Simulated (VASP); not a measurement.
A run of VASP 6.6.1 is set up as follows.

The input INCAR:

```
SYSTEM = Ga2PdS2
PREC = Accurate ; ENCUT = 500
EDIFF = 1E-6 ; ISMEAR = 0
SIGMA = 0.1 ; LREAL = .False.
LASPH = .True. ; NELM = 120
ALGO = Normal ; ISIF = 2
LWAVE = .False. ; LCHARG = .True.
GGA = PE ; LELF = .True.
LVHAR = .True. ; NBANDS = 32
GGA_COMPAT = .False.
```

KPOINTS

```
Automatic mesh
0
Gamma
  6 6 4
  0 0 0
```

File POSCAR:

```
Ga2PdS2
1.0
    3.5137557594      0.0000000000      0.0000000000
   -1.7568778797      3.0430017503      0.0000000000
    0.0000000000      0.0000000000      9.7494242603
Ga Pd S
2 1 2
Direct
    0.3333333333      0.6666666667      0.8217929398
    0.6666666667      0.3333333333      0.1782070602
    0.0000000000      0.0000000000      0.0000000000
    0.0000000000      0.0000000000      0.6967734107
    0.0000000000      0.0000000000      0.3032265893
```

Potentials or basis: VASP PAW PBE potentials, release 64 (Ga_d, Pd, S).

The run is started by

```console
$ cat potpaw_PBE.64/Ga_d/POTCAR potpaw_PBE.64/Pd/POTCAR potpaw_PBE.64/S/POTCAR > POTCAR
$ mpirun -np 1 vasp_std > vasp.out
```

Q: Predict the largest force.

A: 0.011 eV/Å.

Q: Estimate the band gap on the k mesh.

A: Zero (bands 24 and 25 overlap by 0.59 eV).

Q: Predict the pressure.

A: 0.0 GPa.

Stress tensor (GPa, compression positive):
```
-0.02  0.00  0.00
 0.00 -0.02  0.00
 0.00  0.00  0.19
```

Caveat: this functional lacks dispersion, which binds layers or chains, so the pressure and a relaxed spacing across them are unreliable.

Time and hardware: the PBE single point behind this (5 atoms in its input) took 61 s of wall time on one MPI rank of Intel Xeon 8481C. The host was shared with other jobs, which can slow a run.
